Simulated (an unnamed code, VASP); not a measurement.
Eu: VASP beside the unnamed code

Contents of INCAR:

```
SYSTEM = Eu
PREC = Accurate
ENCUT = 520
EDIFF = 1E-6
ISMEAR = 0
SIGMA = 0.05
LREAL = .FALSE.
LASPH = .TRUE.
NELM = 150
ALGO = Normal
ISIF = 2
LWAVE = .FALSE.
LCHARG = .FALSE.
LNONCOLLINEAR = .TRUE.
MAGMOM = 0 0 7.13
LORBIT = 11
LSORBIT = .TRUE.
GGA_COMPAT = .FALSE.
LORBMOM = .TRUE.
LMAXMIX = 6
GGA = PE
NBANDS = 28
```

The input KPOINTS:

```
regular mesh
0
G
  14 14 14
  0 0 0
```

Contents of POSCAR:

```
Eu
1.0
    0.0000000000      2.7614135191      2.7614135191
    2.7614135191      0.0000000000      2.7614135191
    2.7614135191      2.7614135191      0.0000000000
Eu
1
Direct
    0.0000000000      0.0000000000      0.0000000000
```

Input for the unnamed code:

```yaml
crystal:
  lattice:
    - [0.0, 2.7614135191, 2.7614135191]
    - [2.7614135191, 0.0, 2.7614135191]
    - [2.7614135191, 2.7614135191, 0.0]
  atoms:
    - { symbol: Eu, position: [0.0, 0.0, 0.0], spin: 7.13, spin_axis: [0.0, 0.0, 1.0] }
basis:
  ecutwfc: 600
  ecutrho_ratio: 5
kpoints:
  mp_grid: { grid: [14, 14, 14] }
hamiltonian:
  xc: pbe
scf:
  occupations: { method: gaussian, width: 0.05 }
output:
  forces: true
  stress: true
  eigenvalues: true
  populations: true
  hubbard: { sites: [{ species: Eu, l: f }] }
magnetization:
  noncollinear: true
  spin_orbit: true
```

Alike in both runs: task single point; functional PBE; k mesh 14 × 14 × 14; occupations gaussian, width 0.05 eV; non-collinear spin, spin-orbit coupling.

|  | VASP | unnamed code |
| --- | --- | --- |
| version | VASP 6.6.1 | unnamed code |
| potentials or method | VASP PAW PBE potentials, release 64 (Eu) | plane waves, PAW |
| plane-wave cutoff (eV) | 520 | 600 |
| valence electrons in the cell | 17 | 17 |

The unnamed code gave:

- pressure (GPa): -0.5
- net moment per atom (μB): 7.44

**Question.** What did VASP give for the same quantities?

**Answer.** Pressure (GPa): -0.7; net moment per atom (μB): 7.44.

The unnamed code's warnings: stress scf threshold loose.
